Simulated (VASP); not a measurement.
# WS2 in VASP: a series of runs, part 2 of 2

VASP 6.6.1. The steps go on from the part before.

**4. Single point, LDA**

This run uses another cell than the first one.

Input file INCAR:

```
SYSTEM = WS2
PREC = Accurate
ENCUT = 520
EDIFF = 1E-6
ISMEAR = -1
SIGMA = 0.05
LREAL = .False.
LASPH = .True.
NELM = 100
ALGO = Normal
ISIF = 2
LWAVE = .False.
LCHARG = .True.
LELF = .True.
LVHAR = .True.
NBANDS = 20
```

Input file KPOINTS:

```
Automatic mesh
0
Gamma
  10 10 2
  0 0 0
```

Input file POSCAR:

```
WS2
1.0
    3.1255080263      0.0000000000      0.0000000000
   -1.5627540132      2.7067693505      0.0000000000
    0.0000000000      0.0000000000     16.9531149121
W S
1 2
Direct
    0.0000000000      0.0000000000      0.0000000000
    0.3333333333      0.6666666667      0.0920502164
    0.3333333333      0.6666666667      0.9079497836
```

Potentials or basis: VASP PAW LDA potentials, release 64 (W_sv, S).

Launch:

```sh
> cat potpaw_LDA.64/W_sv/POTCAR potpaw_LDA.64/S/POTCAR > POTCAR
> mpirun -np 1 vasp_std > vasp.out
```

OUTCAR:

```text
SYSTEM = WS2
   PREC = Accurate
   ENCUT = 520
   EDIFF = 1E-6
   ISMEAR = -1
   LREAL = .False.
   LASPH = .True.
   NELM = 100
   ISIF = 2

 ion  position               nearest neighbor table
   1  0.000  0.000  0.000-   2 2.39   3 2.39   2 2.39   3 2.39   2 2.39   3 2.39
   2  0.333  0.667  0.092-   1 2.39   1 2.39   1 2.39
   3  0.333  0.667  0.908-   1 2.39   1 2.39   1 2.39

  LATTYP: Found a hexagonal cell.
 ALAT       =     3.1255080263
 C/A-ratio  =     5.4241149821

  Lattice vectors:

 A1 = (   3.1255080263,   0.0000000000,   0.0000000000)
 A2 = (  -1.5627540132,   2.7067693505,   0.0000000000)
 A3 = (   0.0000000000,   0.0000000000,  16.9531149121)

Analysis of symmetry for initial positions (statically):
=====================================================================
 Subroutine PRICEL returns:
 Original cell was already a primitive cell.

 Routine SETGRP: Setting up the symmetry group for a
 hexagonal supercell.

[... 163 lines left out ...]
  ---------------------------------------------------
  free energy    TOTEN  =       -26.15287010 eV

  energy without entropy =      -26.15287010  energy(sigma->0) =      -26.15287010

 E-fermi :  -0.2775     XC(G=0):  -4.7101

 val. band max:       -1.4205179090   @ k =   0.3000   0.3000   0.5000
 cond. band min:       0.8593984627   @ k =   0.2000   0.1000   0.0000
 fundamental gap:      2.2799163716
 Fermi energy:        -0.2774521245

 k-point     1 :       0.0000    0.0000    0.0000
  band No.  band energies     occupation
      1     -74.7051      2.00000
      2     -39.2699      2.00000
      3     -39.0463      2.00000
      4     -39.0463      2.00000
      5     -16.1648      2.00000
      6     -14.4260      2.00000
[... 541 lines left out ...]
     19       7.0082      0.00000
     20       7.0158      0.00000

 [... further k-points ...]

------------------------ aborting loop because EDIFF is reached ----------------------------------------

  FORCE on cell =-STRESS in cart. coord.  units (eV):
  Direction    XX          YY          ZZ          XY          YZ          ZX
  --------------------------------------------------------------------------------------
  -------------------------------------------------------------------------------------
  Total        0.1294187      0.1294187      0.1191098     -0.0000000      0.0000000      0.0000000
  in kB        1.4457267      1.4457267      1.3305667     -0.0000000      0.0000000      0.0000000
  external PRESSURE =       1.4073401 kB  Pullay stress =       0.0000000 kB

 VOLUME and BASIS-vectors are now :
 -----------------------------------------------------------------------------
  energy-cutoff  :      520.00
  volume of cell :      143.42
      direct lattice vectors                 reciprocal lattice vectors
     3.125508026  0.000000000  0.000000000     0.319947987  0.184722056  0.000000000
    -1.562754013  2.706769351  0.000000000     0.000000000  0.369444112  0.000000000
     0.000000000  0.000000000 16.953114912     0.000000000  0.000000000  0.058986210

 POSITION                                       TOTAL-FORCE (eV/Angst)
 -----------------------------------------------------------------------------------
      0.00000      0.00000      0.00000         0.000000     -0.000000      0.000000
     -0.00000      1.80451      1.56054        -0.000000      0.000000      0.047400
     -0.00000      1.80451     15.39258         0.000000     -0.000000     -0.047400
 -----------------------------------------------------------------------------------
    total drift:                                0.000000     -0.000000     -0.000000

  FREE ENERGIE OF THE ION-ELECTRON SYSTEM (eV)
  ---------------------------------------------------
  free  energy   TOTEN  =       -26.1528701026 eV

  energy  without entropy=      -26.1528701025  energy(sigma->0) =      -26.15287010
```

stdout:

```text
POSCAR found type information on POSCAR W S
 POSCAR found :  2 types and       3 ions
 scaLAPACK will be used
 LDA part: xc-table for (Slater(with rela. corr.)+CA(PZ))
 , standard interpolation
 POSCAR, INCAR and KPOINTS ok, starting setup
 FFT: planning ... GRIDC
 FFT: planning ... GRID_SOFT
 FFT: planning ... GRID
 WAVECAR not read
 entering main loop
```

Run time: 2.3 min. Hardware: 1 thread of AMD EPYC 7R13, shared host; peak memory 0.21 GiB.

What came out:

```
Free energy            : -26.1529 eV
Largest force          : 0.047 eV/Å
Band gap on the k mesh : 2.28 eV (least direct gap 2.36 eV)
```

Forces on the atoms (eV/Å):
```
W    0.000  0.000  0.000
S    0.000  0.000  0.047
S    0.000  0.000 -0.047
```

Levels at points of the mesh, in eV from the valence-band top:
| k point | band 10 | band 11 | band 12 | band 13 | band 14 | band 15 | band 16 | band 17 |
| --- | --- | --- | --- | --- | --- | --- | --- | --- |
| (0.00, 0.00, 0.00) | -2.05 | -1.40 | -1.40 | 0.00 | 3.21 | 3.21 | 3.41 | 3.41 |
| (0.50, 0.00, 0.00) | -3.30 | -2.01 | -0.96 | -0.77 | 3.23 | 3.64 | 4.27 | 5.11 |
| (0.00, 0.00, 0.50) | -2.05 | -1.40 | -1.40 | 0.00 | 3.21 | 3.21 | 3.41 | 3.41 |
| (0.50, 0.00, 0.50) | -3.30 | -2.01 | -0.96 | -0.77 | 3.23 | 3.64 | 4.27 | 5.11 |

Caveat: spin-orbit coupling is left out, which moves the levels of the heavy elements.

**5. Summary**

| task | level | potentials or basis | spin | cell | cutoff (eV) | gap on the mesh (eV) | largest force (eV/Å) |
| --- | --- | --- | --- | --- | --- | --- | --- |
| relaxation of cell and atoms | PBE+D3(BJ) | VASP PAW PBE potentials, release 64 (W_sv, S) | off | relaxed from a = 3.184, b = 3.184, c = 16.951 Å, angles 90.0, 90.0, 120.0°, 3 atoms | 600 | 2.22 | - |
| single point | PBEsol | VASP PAW PBE potentials, release 64 (W_sv, S) | non-collinear, zero start, SOC | a = 3.184, b = 3.184, c = 16.951 Å, angles 90.0, 90.0, 120.0°, 3 atoms | 520 | - | 0.08 |
| single point | LDA | VASP PAW LDA potentials, release 64 (W_sv, S) | off | a = 3.126, b = 3.126, c = 16.953 Å, angles 90.0, 90.0, 120.0°, 3 atoms | 520 | 2.28 | 0.05 |

Alike in all rows: k mesh 10 × 10 × 2; smearing fermi-dirac 0.05 eV.

Caveats: spin-orbit coupling is left out, which moves the levels of the heavy elements (at least some runs); the PAW data sets were made with another functional, which shifts forces and pressure a little (at least some runs).

Absolute energies hang on the potentials; compare differences alone.
